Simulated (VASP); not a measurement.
Runs of VASP 6.6.1 on BN. The structure is that of space group R3m (No. 160), or close to it. The cells are those of the table. 

```tsv
cell	gap on the mesh (eV)	pressure (GPa)	largest force (eV/Å)
a = 2.737, b = 2.737, c = 2.534 Å, angles 57.3, 57.3, 60.0°, 2 atoms	(b)	-30.1	0.41
a = 2.495, b = 2.495, c = 2.712 Å, angles 62.6, 62.6, 60.0°, 2 atoms	3.74	(a)	0.69
a = 2.704, b = 2.704, c = 2.503 Å, angles 57.3, 57.3, 60.0°, 2 atoms	3.97	-19.3	0.66
a = 2.525, b = 2.525, c = 2.745 Å, angles 62.6, 62.6, 60.0°, 2 atoms	3.72	-30.8	0.88
```

Alike in all rows: task single point; level LDA; potentials or basis VASP PAW LDA potentials, release 64 (B, N); no spin polarisation; k mesh 12 × 12 × 12; cutoff (eV) 600; smearing gaussian 0.05 eV.

Fill in the values left out.

(a) -20.2; (b) 3.95.

Caveats: the cell stands under tension.

A k mesh can miss the band edges.

Timing: 4 timed runs behind this (LDA single point; inputs of 2 atoms) took 12 to 16 s of wall time each, on one MPI rank of Intel Xeon Platinum 8375C (Ice Lake). Launch command: `mpirun -np 1 vasp_std > vasp.out`. The hosts were shared with other jobs.
